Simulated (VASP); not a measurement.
Wanted: the native input for a VASP 6.6.1 run.

| Quantity | Value |
| --- | --- |
| Task | relaxation of cell and atoms |
| Functional | PBE |
| Potentials or basis | VASP PAW PBE potentials, release 64 (Co, H) |
| Cutoff | 600 eV |
| k mesh | 8 × 8 × 4 |
| Occupations | gaussian, width 0.2 eV |
| Spin | no spin polarisation |
| Dipole correction | no |
| Further INCAR settings | ALGO = Normal; EDIFF = 1e-07; IBRION = 2; EDIFFG = -0.025; NSW = 80; ISIF = 3 |

The structure of CoH3 lies in POSCAR:

```
CoH3
1.0
   -2.5965472108      0.0152973538     -0.0320560291
   -0.0320560291      0.0222898147     -2.6190195190
    0.0305947075     -5.1158745890      0.0445796295
Co H
2 6
Direct
    1.0201224738      1.0406093066      0.9909870457
    0.0368260685      0.9742023410      0.5106735503
    0.9996507646      0.4925575005      0.7488111877
    0.9949122627      0.4959862224      0.2709094155
    0.4821514733      0.4983880871      0.4933226552
    0.4829975101      0.5112637988      0.9855629365
    0.4803348955      0.9841416561      0.7380267292
    0.5030045516      0.0028510875      0.2617064799
```

The input as run:

INCAR

```
PREC     = Accurate       # precision mode
ENCUT    = 600            # plane-wave cutoff, eV
EDIFF    = 1E-7           # SCF threshold, eV
ISMEAR   = 0              # smearing method
SIGMA    = 0.2            # smearing width, eV
LREAL    = F              # projectors in reciprocal space
LASPH    = T              # aspherical terms in the spheres
NELM     = 80             # most SCF steps
ALGO     = Normal         # electronic algorithm
ISIF     = 3              # what is computed and relaxed
LWAVE    = F              # write WAVECAR
LCHARG   = F              # write CHGCAR
GGA      = PE             # functional
IBRION   = 2              # ionic algorithm
NSW      = 80             # ionic steps
EDIFFG   = -0.025         # ionic threshold
```

KPOINTS

```
Automatic mesh
0
Gamma
  8 8 4
```

Potentials or basis: VASP PAW PBE potentials, release 64 (Co, H).

Launch:

```console
$ cat potpaw_PBE.64/Co/POTCAR potpaw_PBE.64/H/POTCAR > POTCAR
$ mpirun -np 1 vasp_std > vasp.out
```

Results of the run:

```yaml
Relaxed_volume: 4.59 Å³/atom
Relaxed_cell: a = 2.668 Å, b = 2.621 Å, c = 5.251 Å, α = 90.92°, β = 91.30°, γ = 88.90°
Space_group_after_relaxing_to_0.1_Å: Cm (No. 8)
Energy_gained_by_relaxing: 25.1 meV/atom
Ionic_steps: 18
Pressure_after_relaxing: 0.0 GPa
Largest_force_after_relaxing: 0.021 eV/Å
Band_gap_on_the_k_mesh: zero (bands 12 and 13 overlap by 0.46 eV)
```

Caveat: the run has no spin polarisation.

Wall time 22 min on 1 thread of Intel Xeon 8259CL (shared host), peak memory 0.25 GiB.
